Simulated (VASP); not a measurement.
# K (a cell with a defect) in VASP: further runs, part 2 of 2

VASP 6.6.1. Earlier steps stand in the parts before.

### 3 Single point, PBEsol

Input file INCAR:

```
SYSTEM = K
PREC = Accurate ; ENCUT = 400
EDIFF = 1E-6 ; ISMEAR = 0
SIGMA = 0.1 ; LREAL = .FALSE.
LASPH = .TRUE. ; NELM = 120
ALGO = Normal ; ISIF = 2
LWAVE = .FALSE. ; LCHARG = .FALSE.
GGA = PS ; NBANDS = 120
GGA_COMPAT = .FALSE.
```

Input file KPOINTS:

```
regular mesh
0
G
  2 2 2
  0 0 0
```

Input file POSCAR:

```
K
1.0
   -5.2360000000      5.2360000000    -10.4720000000
    5.2360000000     10.4720000000     -5.2360000000
    5.2360000000     -5.2360000000    -10.4720000000
K
23
Direct
    0.7126998981      0.3003605169      0.8687776929
    0.3964777024      0.0000000000      0.8620359530
    0.8721269099      0.0000000000      0.4155890947
    0.8341998504      0.3574659409      0.5036231379
    0.7873001019      0.6996394831      0.6312223071
    0.4887770722      0.0000000000      0.4786166444
    0.4869395849      0.3003605169      0.6312223071
    0.4190075121      0.6619849758      0.7500000000
    0.1035222976      0.0000000000      0.6379640470
    0.0809924879      0.3380150242      0.7500000000
    0.0130604151      0.6996394831      0.8687776929
    0.9542418672      0.3399710975      0.1319560256
    0.9063643366      0.6872713267      0.2500000000
    0.6278730901      0.0000000000      0.0844109053
    0.5936356634      0.3127286733      0.2500000000
    0.5457581328      0.6600289025      0.3680439744
    0.2500000000      0.0000000000      0.2500000000
    0.2057870353      0.3399710975      0.3680439744
    0.1916657913      0.6425340591      0.5036231379
    0.6658001496      0.6425340591     -0.0036231379
    0.3083342087      0.3574659409     -0.0036231379
    0.2942129647      0.6600289025      0.1319560256
    0.0112229278      0.0000000000      0.0213833556
```

Potentials or basis: VASP PAW PBE potentials, release 64 (K_sv).

Launch:

```bash
$ cat potpaw_PBE.64/K_sv/POTCAR > POTCAR
$ mpirun -np 1 vasp_std > vasp.out
```

OUTCAR:

```text
SYSTEM = K
   PREC = Accurate
   ENCUT = 400
   EDIFF = 1E-6
   ISMEAR = 0
   LREAL = .FALSE.
   LASPH = .TRUE.
   NELM = 120
   ISIF = 2
   GGA = PS

 ion  position               nearest neighbor table
   1  0.713  0.300  0.869-
   2  0.396  0.000  0.862-
   3  0.872  0.000  0.416-
   4  0.834  0.357  0.504-
   5  0.787  0.700  0.631-
   6  0.489  0.000  0.479-
[... 15 lines left out ...]
  22  0.294  0.660  0.132-
  23  0.011  0.000  0.021-

  LATTYP: Found a base centered monoclinic cell.
 ALAT       =    12.8255282932
 B/A-ratio  =     1.7320508076
 C/A-ratio  =     1.0000000000
 COS(beta)  =    -0.3333333333

  Lattice vectors:

 A1 = (  10.4720000000,   5.2360000000,   5.2360000000)
 A2 = (  -5.2360000000, -10.4720000000,   5.2360000000)
 A3 = (   5.2360000000,  -5.2360000000, -10.4720000000)

Analysis of symmetry for initial positions (statically):
=====================================================================
 Subroutine PRICEL returns:
 Original cell was already a primitive cell.

 Routine SETGRP: Setting up the symmetry group for a
 base centered monoclinic supercell.

 Subroutine GETGRP returns: Found  4 space group operations
 (whereof  2 operations were pure point group operations)
 out of a pool of  4 trial point group operations.

The static configuration has the point symmetry C_1h.
 The point group associated with its full space group is C_2h.

Analysis of symmetry for dynamics (positions and initial velocities):
=====================================================================
 Subroutine PRICEL returns:
 Original cell was already a primitive cell.

 Routine SETGRP: Setting up the symmetry group for a
 base centered monoclinic supercell.

 Subroutine GETGRP returns: Found  4 space group operations
 (whereof  2 operations were pure point group operations)
 out of a pool of  4 trial point group operations.

The dynamic configuration has the point symmetry C_1h.
 The point group associated with its full space group is C_2h.

 Subroutine INISYM returns: Found  4 space group operations
 (whereof  2 operations are pure point group operations),
 and found     1 'primitive' translations

----------------------------------------------------------------------------------------

                                     Primitive cell

  volume of cell :    1722.5830

  direct lattice vectors                    reciprocal lattice vectors
    -5.236000000  5.236000000-10.472000000    -0.079577285  0.015915457 -0.047746371
     5.236000000 10.472000000 -5.236000000     0.063661828  0.063661828  0.000000000
     5.236000000 -5.236000000-10.472000000     0.047746371 -0.047746371 -0.047746371

  length of vectors
    12.825528293 12.825528293 12.825528293     0.094157114  0.090031421  0.082699141

  position of ions in fractional coordinates (direct lattice)
     0.712699898  0.300360517  0.868777693
     0.396477702  0.000000000  0.862035953
     0.872126910  0.000000000  0.415589095
[... 69 lines left out ...]
 ===========================================

 Found      6 irreducible k-points:

 Following reciprocal coordinates:
            Coordinates               Weight
  0.000000  0.000000  0.000000      1.000000
  0.500000  0.000000  0.000000      2.000000
  0.000000  0.500000  0.000000      1.000000
  0.000000  0.000000  0.500000      1.000000
  0.500000 -0.000000  0.500000      2.000000
  0.000000  0.500000  0.500000      1.000000
   k-points           NKPTS =      6   k-points in BZ     NKDIM =      6   number of bands    NBANDS=    120
   number of dos      NEDOS =    301   number of ions     NIONS =     23
   total plane-waves  NPLWV = 592704
   dimension x,y,z NGX =    84 NGY =   84 NGZ =   84
   dimension x,y,z NGXF=   168 NGYF=  168 NGZF=  168
   ions per type =              23
   NGX,Y,Z   is equivalent  to a cutoff of  10.89, 10.89, 10.89 a.u.
   NGXF,Y,Z  is equivalent  to a cutoff of  21.78, 21.78, 21.78 a.u.
 SYSTEM =  K
   PREC   = accura    normal or accurate (medium, high low for compatibility)
   ISTART =      0    job   : 0-new  1-cont  2-samecut
   ICHARG =      2    charge: 1-file 2-atom 10-const
   ISPIN  =      1    spin polarized calculation?
   LNONCOLLINEAR =      F non collinear calculations
   LSORBIT =      F    spin-orbit coupling
   LASPH  =      T    aspherical Exc in radial PAW
   ENCUT  =  400.0 eV  29.40 Ry    5.42 a.u.  20.92 20.92 20.92*2*pi/ulx,y,z
   NELM   =    120;   NELMIN=  2; NELMDL= -5     # of ELM steps
   EDIFF  = 0.1E-05   stopping-criterion for ELM
   LREAL  =      F    real-space projection
   EDIFFG = 0.1E-04   stopping-criterion for IOM
   NSW    =      0    number of steps for IOM
   IBRION =     -1    ionic relax: 0-MD 1-quasi-New 2-CG
   NFREE  =      0    steps in history (QN), initial steepest desc. (CG)
   ISIF   =      2    stress and relaxation
   ISYM   =      2    0-nonsym 1-usesym 2-fastsym
   POTIM  = 0.5000    time-step for ionic-motion
   TEBEG  =    0.0;   TEEND  =   0.0 temperature during run
   PSTRESS=    0.0 pullay stress
   NELECT =     207.0000    total number of electrons
   NUPDOWN=      -1.0000    fix difference up-down
   EMIN   =  10.00;   EMAX   =-10.00  energy-range for DOS
   EFERMI =   0.00;   METHOD = LEGACY
   ISMEAR =     0;   SIGMA  =   0.10  broadening in eV -4-tet -1-fermi 0-gaus
   EFERMI_NEDOS =   21; number of points for ismear=-14 and -15
   IALGO  =     38    algorithm
   IMIX   =      4    mixing-type and parameters
     AMIX     =   0.40;   BMIX     =  1.00
     AMIX_MAG =   1.60;   BMIX_MAG =  1.00
  volume/ion in A,a.u.               =      74.89       505.42
  Fermi-wavevector in a.u.,A,eV,Ry     =   0.807864  1.526641  8.879763  0.652644
  Thomas-Fermi vector in A             =   1.916563
   LORBIT       =      0    0 simple, 1 ext, 2 COOP (PROOUT), +10 PAW based schemes
   GGA     = PS    functional components
   LHFCALC =     F    Hartree Fock is set to
   AEXX    =    0.0000 exact exchange contribution
   IVDW    =     0    specifies the selected vdW correction
   LEPSILON=     F    determine dielectric tensor
   LRPA    =     F    only Hartree local field effects (RPA)
 non-spin polarized calculation
 Gauss-broadening in eV      SIGMA  =   0.10
  energy-cutoff  :      400.00
  volume of cell :     1722.58
 maximum number of plane-waves:     31300
 NGX is ok and might be reduce to    84

 number of electron     207.0000008 magnetization

 Free energy of the ion-electron system (eV)
  ---------------------------------------------------
  ext. energy  EPLUGINS =         0.00000000
  ---------------------------------------------------
  free energy    TOTEN  =       -25.66149179 eV

  energy without entropy =      -25.50210372  energy(sigma->0) =      -25.58179775

 E-fermi :  -0.0956     XC(G=0):  -5.6447

 val. band max:       -0.1053745375   @ k =   0.5000  -0.0000   0.5000
 cond. band min:      -0.0888480659   @ k =   0.0000   0.5000   0.5000
 fundamental gap:      0.0165264716
 Fermi energy:        -0.0956183693

 k-point     1 :       0.0000    0.0000    0.0000
  band No.  band energies     occupation
      1     -32.2387      2.00000
      2     -32.2387      2.00000
      3     -32.2292      2.00000
      4     -32.2291      2.00000
      5     -32.2214      2.00000
      6     -32.2207      2.00000
[... 697 lines left out ...]
    114       0.5080      0.00000
    115       0.5608      0.00000
 [bands above 115 left out]

------------------------ aborting loop because EDIFF is reached ----------------------------------------

  FORCE on cell =-STRESS in cart. coord.  units (eV):
  Direction    XX          YY          ZZ          XY          YZ          ZX
  --------------------------------------------------------------------------------------
  -------------------------------------------------------------------------------------
  Total       -1.2593432     -1.2593432     -1.3978592     -0.8061270     -0.2771463      0.2771461
  in kB       -1.1713172     -1.1713172     -1.3001511     -0.7497801     -0.2577742      0.2577741
  external PRESSURE =      -1.2142619 kB  Pullay stress =       0.0000000 kB

 VOLUME and BASIS-vectors are now :
 -----------------------------------------------------------------------------
  energy-cutoff  :      400.00
  volume of cell :     1722.58
      direct lattice vectors                 reciprocal lattice vectors
    -5.236000000  5.236000000-10.472000000    -0.079577285  0.015915457 -0.047746371
     5.236000000 10.472000000 -5.236000000     0.063661828  0.063661828  0.000000000
     5.236000000 -5.236000000-10.472000000     0.047746371 -0.047746371 -0.047746371

 POSITION                                       TOTAL-FORCE (eV/Angst)
 -----------------------------------------------------------------------------------
      2.38991      2.32815    -18.13392        -0.000058     -0.001618     -0.001588
      2.43766     -2.43766    -13.17915         0.002035     -0.002035      0.004557
     -2.39043      2.39043    -13.48496        -0.000020      0.000020      0.001043
      0.14079      5.47428    -15.88137         0.001654     -0.001634     -0.001185
      2.84609      8.14385    -18.51808         0.000058      0.001618      0.001588
     -0.05320      0.05320    -10.13055        -0.002740      0.002740     -0.002519
[... 15 lines left out ...]
      2.60633      7.76140     -7.91875         0.000757      0.001033      0.000516
      0.05320     -0.05320     -0.34145         0.002740     -0.002740      0.002519
 -----------------------------------------------------------------------------------
    total drift:                               -0.000000      0.000000      0.000000

  FREE ENERGIE OF THE ION-ELECTRON SYSTEM (eV)
  ---------------------------------------------------
  free  energy   TOTEN  =       -25.6614917891 eV

  energy  without entropy=      -25.5021037179  energy(sigma->0) =      -25.58179775
```

It took 29 min on 1 thread of AMD EPYC (Zen 3), shared host; peak memory 1.2 GiB.

What came out:

| Property | Result |
| --- | --- |
| Free energy | -25.6615 eV |
| Pressure | -0.1 GPa |
| Largest force | 0.005 eV/Å |
| Band gap on the k mesh | zero (an odd number of electrons rules out a gap without spin polarisation) |

Forces in eV/Å, atoms in the order of the input:
```
K    0.000 -0.002 -0.002
K    0.002 -0.002  0.005
K    0.000  0.000  0.001
K    0.002 -0.002 -0.001
K    0.000  0.002  0.002
K   -0.003  0.003 -0.003
K   -0.002  0.000  0.002
K   -0.002 -0.002  0.000
K   -0.002  0.002 -0.005
K    0.002  0.002  0.000
K    0.002  0.000 -0.002
K   -0.001 -0.001  0.001
K    0.003  0.003  0.000
K    0.000  0.000 -0.001
K   -0.003 -0.003  0.000
K    0.001  0.001 -0.001
K    0.000  0.000  0.000
K   -0.001 -0.001 -0.001
K    0.002 -0.002 -0.001
K   -0.002  0.002  0.001
K   -0.002  0.002  0.001
K    0.001  0.001  0.001
K    0.003 -0.003  0.003
```

Caveat: the PAW data sets were made with another functional, which shifts forces and pressure a little.
